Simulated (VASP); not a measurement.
Here is a VASP 6.6.1 calculation.

INCAR

```
SYSTEM = Zr3PdSe4
PREC = Accurate ; ENCUT = 500
EDIFF = 1E-6 ; ISMEAR = 0
SIGMA = 0.15 ; LREAL = .FALSE.
LASPH = .TRUE. ; NELM = 120
ALGO = Normal ; ISIF = 2
LWAVE = .FALSE. ; LCHARG = .FALSE.
GGA = PE ; NBANDS = 45
GGA_COMPAT = .FALSE.
```

Contents of KPOINTS:

```
Automatic mesh
0
G
  3 3 3
  0 0 0
```

POSCAR

```
Zr3PdSe4
1.0
   -2.8577099092      2.8577099092      7.6163652251
    2.8577099092     -2.8577099092      7.6163652251
    2.8577099092      2.8577099092     -7.6163652251
Zr Pd Se
3 1 4
Direct
    0.5000000000      0.5000000000      0.0000000000
    0.5000000000      0.0000000000      0.5000000000
    0.0000000000      0.5000000000      0.5000000000
    0.0000000000      0.0000000000      0.0000000000
    0.1615486472      0.6615486472      0.5000000000
    0.6615486472      0.1615486472      0.5000000000
    0.8384513528      0.3384513528      0.5000000000
    0.3384513528      0.8384513528      0.5000000000
```

Potentials or basis: VASP PAW PBE potentials, release 64 (Zr_sv, Pd, Se).

The run is started by

```sh
$ cat potpaw_PBE.64/Zr_sv/POTCAR potpaw_PBE.64/Pd/POTCAR potpaw_PBE.64/Se/POTCAR > POTCAR
$ mpirun -np 1 vasp_std > vasp.out
```

Question: Predict the band gap on the k mesh.

Answer: Zero (bands 35 and 36 overlap by 0.24 eV).

Question: Predict the largest force.

Answer: 0.006 eV/Å.

Forces on the atoms (eV/Å):
```
Zr   0.000  0.000  0.000
Zr   0.000  0.000  0.000
Zr   0.000  0.000  0.000
Pd   0.000  0.000  0.000
Se   0.000  0.000  0.006
Se   0.000  0.000  0.006
Se   0.000  0.000 -0.006
Se   0.000  0.000 -0.006
```

Caveat: the k points lie up to 0.39 Å⁻¹ apart.

Cost: the PBE single point behind this (8 atoms in its input) took 2.4 min of wall time on one MPI rank of Intel Xeon 8481C. The host was shared with other jobs, which can slow a run.
